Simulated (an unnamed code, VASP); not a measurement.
## Rb: VASP beside the unnamed code

```xyz
2
Lattice="0.0000 4.5099 4.5099 4.5099 0.0000 4.5099 4.5099 4.5099 0.0000" Properties=species:S:1:pos:R:3 pbc="T T T"
Rb   -1.1275   -1.1275   -1.1275
Rb    1.1275    1.1275    1.1275
```

Change from the starting cell: volume scaled by 0.65, PAW files.

Alike in both runs: task single point; functional PBE; k mesh 7 × 7 × 7; occupations fermi-dirac, width 0.08 eV; no spin polarisation.

|  | VASP | unnamed code |
| --- | --- | --- |
| version | VASP 6.6.1 | unnamed code |
| potentials or method | VASP PAW PBE potentials, release 64 (Rb_sv) | PAW with the unnamed code's default frozen-core files, scalar-relativistic |
| plane-wave cutoff (eV) | 520 | 420 |
| valence electrons in the cell | 18 | 18 |

|  | VASP | unnamed code | unnamed code less VASP |
| --- | --- | --- | --- |
| pressure (GPa) | 0.8 | 0.8 | 0.00 |

How long it took:

|  | VASP | unnamed code |
| --- | --- | --- |
| wall time | not given | 3.4 s |
| run on | 1 core | 1 thread |
| processor | Intel Xeon 6975P-C (Granite Rapids) | Arm Neoverse V1 |
| launch command | `mpirun -np 1 vasp_std > vasp.out` | `dft run input.yaml --threads 1 --pin off --max-ram 2048MiB --backend cpu --events-out ev --progress --plain --runs-dir out` |

Each run was timed once on a host shared with other jobs, which can slow it. A run may also have computed things that aren't shown. The unnamed code was a development build. These times show the scale of the cost.
